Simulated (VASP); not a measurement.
# Si3Br (I-4m2) in VASP: further runs

Si3Br is run at these levels: PBE; tasks: single point.

Everything below comes from runs of VASP 6.6.1. Logs are shortened: lines on timing, memory, paths and dates and some standing lists are left out, and cuts for length are marked.

## 1. The cell of the first run

Symmetry: I-4m2, No. 119, tetragonal system. Conventional cell: a = 5.357 Å, b = 5.357 Å, c = 7.223 Å, α = 90.00°, β = 90.00°, γ = 90.00°. Si (site symmetry 2mm) has 2 Si at 2.33 to 2.56 Å and 2 Br at 2.73 Å within 3.1 Å. Si (site symmetry -4m2) has 2 Si at 2.33 Å within 3.1 Å. Within 3.6 Å of Br (site symmetry -4m2) lie 8 Si at 2.73 to 3.23 Å.

The cell was generated, and may not be a known phase.

## 2. Single point, PBE

INCAR

```
  PREC = Accurate
  ENCUT = 500
  EDIFF = 1E-6
  ISMEAR = 0
  SIGMA = 0.2
  LREAL = False
  LASPH = True
  NELM = 120
  ALGO = Normal
  ISIF = 2
  LWAVE = False
  LCHARG = False
  GGA = PE
  NBANDS = 18
  GGA_COMPAT = False
```

KPOINTS

```
Automatic mesh
0
Gamma
  6 6 6
```

POSCAR

```
Si3Br
1.0
   -2.6783585783      2.6783585783      3.6114891199
    2.6783585783     -2.6783585783      3.6114891199
    2.6783585783      2.6783585783     -3.6114891199
Si Br
3 1
Direct
    0.0730437128      0.5730437128      0.5000000000
    0.4269562872      0.9269562872      0.5000000000
    0.7500000000      0.2500000000      0.5000000000
    0.0000000000      0.0000000000      0.0000000000
```

Potentials or basis: VASP PAW PBE potentials, release 64 (Si, Br).

Started as:

```sh
$ cat potpaw_PBE.64/Si/POTCAR potpaw_PBE.64/Br/POTCAR > POTCAR
$ mpirun -np 1 vasp_std > vasp.out
```

OUTCAR:

```text
PREC = Accurate
   ENCUT = 500
   EDIFF = 1E-6
   ISMEAR = 0
   LREAL = False
   LASPH = True
   NELM = 120
   ISIF = 2
   GGA = PE

 ion  position               nearest neighbor table
   1  0.073  0.573  0.500-   3 2.33   2 2.56   4 2.73   4 2.73
   2  0.427  0.927  0.500-   3 2.33   1 2.56   4 2.73   4 2.73
   3  0.750  0.250  0.500-   1 2.33   2 2.33
   4  0.000  0.000  0.000-   1 2.73   2 2.73   1 2.73   2 2.73

  LATTYP: Found a body centered tetragonal cell.
 ALAT       =     5.3567171566
 C/A-ratio  =     1.3483964205

  Lattice vectors:

 A1 = (  -2.6783585783,   2.6783585783,   3.6114891199)
 A2 = (   2.6783585783,  -2.6783585783,   3.6114891199)
 A3 = (   2.6783585783,   2.6783585783,  -3.6114891199)

Analysis of symmetry for initial positions (statically):
=====================================================================
 Subroutine PRICEL returns:
 Original cell was already a primitive cell.

 Routine SETGRP: Setting up the symmetry group for a
 body centered tetragonal supercell.

 Subroutine GETGRP returns: Found  8 space group operations
 (whereof  8 operations were pure point group operations)
 out of a pool of 16 trial point group operations.

The static configuration has the point symmetry D_2d.

Analysis of symmetry for dynamics (positions and initial velocities):
=====================================================================
 Subroutine PRICEL returns:
 Original cell was already a primitive cell.

 Routine SETGRP: Setting up the symmetry group for a
 body centered tetragonal supercell.

 Subroutine GETGRP returns: Found  8 space group operations
 (whereof  8 operations were pure point group operations)
 out of a pool of 16 trial point group operations.

The dynamic configuration has the point symmetry D_2d.

 Subroutine INISYM returns: Found  8 space group operations
 (whereof  8 operations are pure point group operations),
 and found     1 'primitive' translations

----------------------------------------------------------------------------------------

                                     Primitive cell

  volume of cell :     103.6296

  direct lattice vectors                    reciprocal lattice vectors
    -2.678358578  2.678358578  3.611489120     0.000000000  0.186681501  0.138447046
     2.678358578 -2.678358578  3.611489120     0.186681501  0.000000000  0.138447046
     2.678358578  2.678358578 -3.611489120     0.186681501  0.186681501  0.000000000

  length of vectors
     5.233551663  5.233551663  5.233551663     0.232416797  0.232416797  0.264007511

  position of ions in fractional coordinates (direct lattice)
     0.073043713  0.573043713  0.500000000
     0.426956287  0.926956287  0.500000000
     0.750000000  0.250000000  0.500000000
     0.000000000  0.000000000  0.000000000

  ion indices of the primitive-cell ions
   primitive index   ion index
                 1           1
                 2           2
                 3           3
                 4           4

----------------------------------------------------------------------------------------

 KPOINTS: Automatic mesh

Automatic generation of k-mesh.
 Grid dimensions read from file:
 generate k-points for:    6    6    6

 Generating k-lattice:

  Cartesian coordinates                     Fractional coordinates (reciprocal lattice)
     0.000000000  0.031113584  0.023074508     0.166666667  0.000000000  0.000000000
     0.031113584  0.000000000  0.023074508     0.000000000  0.166666667  0.000000000
     0.031113584  0.031113584  0.000000000     0.000000000  0.000000000  0.166666667

  Length of vectors
     0.038736133  0.038736133  0.044001252

  Shift w.r.t. Gamma in fractional coordinates (k-lattice)
     0.000000000  0.000000000  0.000000000

 Subroutine IBZKPT returns following result:
 ===========================================

 Found     30 irreducible k-points:

 Following reciprocal coordinates:
            Coordinates               Weight
  0.000000  0.000000  0.000000      1.000000
  0.166667 -0.000000  0.000000      8.000000
  0.333333 -0.000000  0.000000      8.000000
  0.500000  0.000000  0.000000      4.000000
  0.166667  0.166667  0.000000      8.000000
  0.333333  0.166667  0.000000     16.000000
[... 16 lines left out ...]
 -0.333333 -0.333333  0.166667      8.000000
 -0.166667 -0.333333  0.166667      8.000000
 [... further k-points ...]
   k-points           NKPTS =     30   k-points in BZ     NKDIM =     30   number of bands    NBANDS=     18
   number of dos      NEDOS =    301   number of ions     NIONS =      4
   total plane-waves  NPLWV =  64000
   dimension x,y,z NGX =    40 NGY =   40 NGZ =   40
   dimension x,y,z NGXF=    80 NGYF=   80 NGZF=   80
   ions per type =               3   1
   NGX,Y,Z   is equivalent  to a cutoff of  12.71, 12.71, 12.71 a.u.
   NGXF,Y,Z  is equivalent  to a cutoff of  25.41, 25.41, 25.41 a.u.
 SYSTEM =  unknown system
   PREC   = accura    normal or accurate (medium, high low for compatibility)
   ISTART =      0    job   : 0-new  1-cont  2-samecut
   ICHARG =      2    charge: 1-file 2-atom 10-const
   ISPIN  =      1    spin polarized calculation?
   LNONCOLLINEAR =      F non collinear calculations
   LSORBIT =      F    spin-orbit coupling
   LASPH  =      T    aspherical Exc in radial PAW
   ENCUT  =  500.0 eV  36.75 Ry    6.06 a.u.   9.54  9.54  9.54*2*pi/ulx,y,z
   NELM   =    120;   NELMIN=  2; NELMDL= -5     # of ELM steps
   EDIFF  = 0.1E-05   stopping-criterion for ELM
   LREAL  =      F    real-space projection
   EDIFFG = 0.1E-04   stopping-criterion for IOM
   NSW    =      0    number of steps for IOM
   IBRION =     -1    ionic relax: 0-MD 1-quasi-New 2-CG
   NFREE  =      0    steps in history (QN), initial steepest desc. (CG)
   ISIF   =      2    stress and relaxation
   ISYM   =      2    0-nonsym 1-usesym 2-fastsym
   POTIM  = 0.5000    time-step for ionic-motion
   TEBEG  =    0.0;   TEEND  =   0.0 temperature during run
   PSTRESS=    0.0 pullay stress
   NELECT =      19.0000    total number of electrons
   NUPDOWN=      -1.0000    fix difference up-down
   EMIN   =  10.00;   EMAX   =-10.00  energy-range for DOS
   EFERMI =   0.00;   METHOD = LEGACY
   ISMEAR =     0;   SIGMA  =   0.20  broadening in eV -4-tet -1-fermi 0-gaus
   EFERMI_NEDOS =   21; number of points for ismear=-14 and -15
   IALGO  =     38    algorithm
   IMIX   =      4    mixing-type and parameters
     AMIX     =   0.40;   BMIX     =  1.00
     AMIX_MAG =   1.60;   BMIX_MAG =  1.00
  volume/ion in A,a.u.               =      25.91       174.83
  Fermi-wavevector in a.u.,A,eV,Ry     =   0.930032  1.757507 11.768501  0.864960
  Thomas-Fermi vector in A             =   2.056378
   LORBIT       =      0    0 simple, 1 ext, 2 COOP (PROOUT), +10 PAW based schemes
   GGA     = PE    functional components
   LHFCALC =     F    Hartree Fock is set to
   AEXX    =    0.0000 exact exchange contribution
   IVDW    =     0    specifies the selected vdW correction
   LEPSILON=     F    determine dielectric tensor
   LRPA    =     F    only Hartree local field effects (RPA)
 non-spin polarized calculation
 Gauss-broadening in eV      SIGMA  =   0.20
  energy-cutoff  :      500.00
  volume of cell :      103.63
 maximum number of plane-waves:      2653
 NGX is ok and might be reduce to    40

 number of electron      19.0000001 magnetization

 Free energy of the ion-electron system (eV)
  ---------------------------------------------------
  ext. energy  EPLUGINS =         0.00000000
  ---------------------------------------------------
  free energy    TOTEN  =       -13.71081246 eV

  energy without entropy =      -13.65944395  energy(sigma->0) =      -13.68512820

 E-fermi :   3.8137     XC(G=0):  -8.7210

 val. band max:        3.8069597175   @ k =   0.5000   0.5000   0.3333
 cond. band min:       3.8256951042   @ k =   0.3333   0.1667   0.0000
 fundamental gap:      0.0187353866
 Fermi energy:         3.8136891366

 k-point     1 :       0.0000    0.0000    0.0000
  band No.  band energies     occupation
      1     -12.8249      2.00000
      2      -5.3490      2.00000
      3      -2.6669      2.00000
      4      -2.0152      2.00000
      5      -2.0152      2.00000
      6      -1.8711      2.00000
[... 10 lines left out ...]
     17       8.1349      0.00000
     18      12.2131      0.00000

 k-point     2 :       0.1667   -0.0000    0.0000
  band No.  band energies     occupation
      1     -12.7983      2.00000
      2      -5.4452      2.00000
      3      -3.4689      2.00000
      4      -2.0536      2.00000
      5      -1.6860      2.00000
      6      -1.0036      2.00000
[... 10 lines left out ...]
     17       8.6290      0.00000
     18      11.2295      0.00000

 k-point     3 :       0.3333   -0.0000    0.0000
  band No.  band energies     occupation
      1     -12.7436      2.00000
      2      -5.6005      2.00000
      3      -4.2339      2.00000
      4      -2.1258      2.00000
      5      -1.3866      2.00000
      6      -0.3159      2.00000
[... 10 lines left out ...]
     17       9.7109      0.00000
     18      10.1954      0.00000

 k-point     4 :       0.5000    0.0000    0.0000
  band No.  band energies     occupation
      1     -12.7156      2.00000
      2      -5.6616      2.00000
      3      -4.5233      2.00000
      4      -2.1599      2.00000
      5      -1.3726      2.00000
      6       0.2557      2.00000
[... 375 lines left out ...]
      4      -2.2492      2.00000
      5      -2.0019      2.00000
      6      -0.1511      2.00000
[... 10 lines left out ...]
     17      10.1936      0.00000
     18      10.5145      0.00000

 k-point    23 :      -0.3333   -0.3333    0.1667
  band No.  band energies     occupation
      1     -12.7218      2.00000
      2      -5.1919      2.00000
      3      -4.6786      2.00000
      4      -2.3728      2.00000
      5      -1.6218      2.00000
      6      -1.1775      2.00000
[... 10 lines left out ...]
     17       9.6312      0.00000
     18       9.8517      0.00000

 k-point    24 :      -0.1667   -0.3333    0.1667
  band No.  band energies     occupation
      1     -12.7561      2.00000
      2      -5.1195      2.00000
      3      -4.4507      2.00000
      4      -2.2366      2.00000
      5      -1.7942      2.00000
      6      -1.0034      2.00000
[... 10 lines left out ...]
     17       9.2652      0.00000
     18      10.4042      0.00000

 [... further k-points ...]

------------------------ aborting loop because EDIFF is reached ----------------------------------------

  FORCE on cell =-STRESS in cart. coord.  units (eV):
  Direction    XX          YY          ZZ          XY          YZ          ZX
  --------------------------------------------------------------------------------------
  -------------------------------------------------------------------------------------
  Total       -0.0058736     -0.0058736      0.2192862      0.0000000     -0.0000000      0.0000000
  in kB       -0.0908090     -0.0908090      3.3902997      0.0000000     -0.0000000      0.0000000
  external PRESSURE =       1.0695606 kB  Pullay stress =       0.0000000 kB

 VOLUME and BASIS-vectors are now :
 -----------------------------------------------------------------------------
  energy-cutoff  :      500.00
  volume of cell :      103.63
      direct lattice vectors                 reciprocal lattice vectors
    -2.678358578  2.678358578  3.611489120     0.000000000  0.186681501  0.138447046
     2.678358578 -2.678358578  3.611489120     0.186681501  0.000000000  0.138447046
     2.678358578  2.678358578 -3.611489120     0.186681501  0.186681501  0.000000000

 POSITION                                       TOTAL-FORCE (eV/Angst)
 -----------------------------------------------------------------------------------
      2.67836      0.00000      0.52759         0.000000      0.000000     -0.004229
      2.67836      0.00000      3.08390        -0.000000     -0.000000      0.004229
     -0.00000      2.67836      1.80574         0.000000      0.000000     -0.000000
      0.00000      0.00000      0.00000         0.000000      0.000000     -0.000000
 -----------------------------------------------------------------------------------
    total drift:                               -0.000000      0.000000     -0.000000

  FREE ENERGIE OF THE ION-ELECTRON SYSTEM (eV)
  ---------------------------------------------------
  free  energy   TOTEN  =       -13.7108124558 eV

  energy  without entropy=      -13.6594439464  energy(sigma->0) =      -13.68512820
```

Wall time 55 s (1 thread of Intel Xeon (Emerald Rapids), shared host); peak memory 0.25 GiB.

What came out:

* Free energy: -13.7108 eV
* Pressure: 0.1 GPa
* Largest force: 0.004 eV/Å
* Band gap on the k mesh: zero (an odd number of electrons rules out a gap without spin polarisation)

Forces on the atoms (eV/Å):
```
Si   0.000  0.000 -0.004
Si   0.000  0.000  0.004
Si   0.000  0.000  0.000
Br   0.000  0.000  0.000
```

Stress tensor (GPa, compression positive):
```
-0.01  0.00  0.00
 0.00 -0.01  0.00
 0.00  0.00  0.34
```

Caveat: an odd number of electrons without spin polarisation forces a metal; a magnetic or distorted state may lie lower.

## 3. Single point, PBE

INCAR

```
SYSTEM = Si3Br
PREC = Accurate
ENCUT = 500
EDIFF = 1E-6
ISMEAR = 0
SIGMA = 0.2
LREAL = .FALSE.
LASPH = .TRUE.
NELM = 120
ALGO = Normal
ISIF = 2
LWAVE = .FALSE.
LCHARG = .TRUE.
GGA = PE
LELF = .TRUE.
LVHAR = .TRUE.
NBANDS = 18
GGA_COMPAT = .FALSE.
```

KPOINTS

```
regular mesh
0
G
  6 6 6
  0 0 0
```

POSCAR

```
Si3Br
1.0
   -2.6722689580      2.6722689580      3.6312635995
    2.6722689580     -2.6722689580      3.6312635995
    2.6722689580      2.6722689580     -3.6312635995
Si Br
3 1
Direct
    0.7500000000      0.2500000000      0.5000000000
    1.0720924440      0.5720924440      0.5000000000
    0.4279075560     -0.0720924440      0.5000000000
    0.5000000000      0.5000000000      0.0000000000
```

Potentials or basis: VASP PAW PBE potentials, release 64 (Si, Br).

Started as:

```sh
$ cat potpaw_PBE.64/Si/POTCAR potpaw_PBE.64/Br/POTCAR > POTCAR
$ mpirun -np 1 vasp_std > vasp.out
```

It took 74 s on 1 thread of Intel Xeon 8481C, shared host; peak memory 0.25 GiB.

It converged, with:

```
Free energy            : -13.7111 eV
Pressure               : 0.0 GPa
Largest force          : 0.003 eV/Å
Band gap on the k mesh : zero (an odd number of electrons rules out a gap without spin polarisation)
```

Forces in eV/Å, atoms in the order of the input:
```
Si   0.000  0.000  0.000
Si   0.000  0.000 -0.003
Si   0.000  0.000  0.003
Br   0.000  0.000  0.000
```

Stress tensor (GPa, compression positive):
```
 0.11  0.00  0.00
 0.00  0.11  0.00
 0.00  0.00 -0.15
```

Levels at points of the mesh, in eV from the Fermi level:
```csv
k point,band 7,band 8,band 9,band 10,band 11,band 12
"(0.00, 0.00, 0.00)",-4.33,-0.31,-0.31,0.18,0.18,0.63
"(0.50, 0.00, 0.00)",-3.40,-1.63,-1.16,-0.52,-0.23,1.88
"(0.50, 0.50, 0.00)",-2.82,-2.41,-0.08,0.37,0.71,1.34
"(0.50, 0.50, 0.50)",-2.66,-0.14,-0.14,1.06,1.86,2.46
```

Caveat: an odd number of electrons without spin polarisation forces a metal; a magnetic or distorted state may lie lower.

The gap in the log of VASP goes by the Fermi energy; the results here count the filled bands.